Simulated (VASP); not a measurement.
Input of a VASP 6.6.1 run:

Contents of INCAR:

```
SYSTEM = Mg9O8
PREC = Accurate ; ENCUT = 520
EDIFF = 1E-6 ; ISMEAR = 0
SIGMA = 0.02 ; LREAL = .False.
LASPH = .True. ; NELM = 120
ALGO = Normal ; ISIF = 2
LWAVE = .False. ; LCHARG = .True.
GGA = PE ; IVDW = 12
LELF = .True. ; LVHAR = .True.
NBANDS = 47 ; GGA_COMPAT = .False.
```

KPOINTS

```
regular mesh
0
Gamma
  2 2 2
  0 0 0
```

Contents of POSCAR:

```
Mg9O8
1.0
    0.0000000000      3.8760000000      3.8760000000
    3.8760000000      0.0000000000      3.8760000000
    3.8760000000      3.8760000000      0.0000000000
Mg O
9 8
Direct
    0.0031327399     -0.0124250516      0.0134304696
   -0.0198261094      0.0504772962      0.4844579463
   -0.0136994324      0.4870479876      0.0358209494
   -0.0397752838      0.4719233746      0.4853119195
    0.5084490454      0.0082921827     -0.0040713364
    0.5011047472     -0.0028258514      0.5048080495
    0.5002871517      0.4955477296      0.0017941176
    0.5627217492      0.4755971362      0.4838530702
    0.1412005934      0.6224771672      0.5732754128
    0.2690621775      0.2395825593      0.2443702270
    0.2510187049      0.2349051858      0.7670798504
    0.2965824303      0.7670868163      0.1949059598
    0.2488328173      0.7446026832      0.7464122807
    0.7424874871      0.2438928019      0.2435114809
    0.7464660733      0.2331226780      0.7796020382
    0.7377248452      0.7706391899      0.2403977038
    0.7470374097      0.7461013932      0.7628390093
```

Potentials or basis: VASP PAW PBE potentials, release 64 (Mg, O).

The run is started by

```bash
$ cat potpaw_PBE.64/Mg/POTCAR potpaw_PBE.64/O/POTCAR > POTCAR
$ mpirun -np 1 vasp_std > vasp.out
```

Problem. Predict the dispersion energy per atom.

Solution. -0.430 eV.

Problem. Predict the largest force.

Solution. 0.828 eV/Å.

Stress tensor (GPa, compression positive):
```
125.72  -2.05   0.86
 -2.05 125.74   5.03
  0.86   5.03 141.24
```

Caveat: the k points lie up to 0.70 Å⁻¹ apart, too coarse for converged energies and pressures of a metal.

Timing: the PBE+D3(BJ) single point behind this (17 atoms in its input) took 78 s of wall time on one MPI rank of Intel Xeon 8481C. The host was shared, so the time is rough.
